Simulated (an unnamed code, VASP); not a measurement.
# C: VASP beside the unnamed code

```
C
1.0
     0.00000    1.75906    1.74352
     1.75906    0.00000    1.74352
     1.75906    1.75906    0.00000
C
2
Direct
  0.00000 0.00000 0.00000
  0.25000 0.25000 0.25000
```

Change from the starting cell: strained cell.

Alike in both runs: task relaxation of the atoms; functional PBEsol; k mesh 10 × 10 × 10; occupations gaussian, width 0.02 eV; no spin polarisation.

```csv
,VASP,unnamed code
version,VASP 6.6.1,unnamed code
potentials or method,"VASP PAW PBE potentials, release 64 (C)","scalar-relativistic, plane waves, PAW"
plane-wave cutoff (eV),520,600
valence electrons in the cell,8,8
```

```csv
,VASP,unnamed code,unnamed code less VASP
"gap on the k mesh at the Fermi level, each at its own relaxed structure (eV)",3.91,3.92,+0.010
```

VASP's potentials were made for PBE, not for PBEsol, and the unnamed code warns of the same on its side. The unnamed code's warnings: stress scf threshold loose.

Noted on VASP's run: the relaxation stopped at its first step, so nothing moved.

Time and hardware:

|  | VASP | unnamed code |
| --- | --- | --- |
| wall time | not given | 0.64 s |
| run on | 1 core | 4 threads |
| processor | Intel Xeon 8259CL | Arm Neoverse V1 |
| launch command | `mpirun -np 1 vasp_std > vasp.out` | `dft run input.yaml --threads 4 --pin off --max-ram 10240MiB --backend cpu --events-out ev --progress --plain --runs-dir out` |

Each time is that of a single run on a shared host, so it is rough. The unnamed code's time covers its whole relaxation. The unnamed code was a development build.
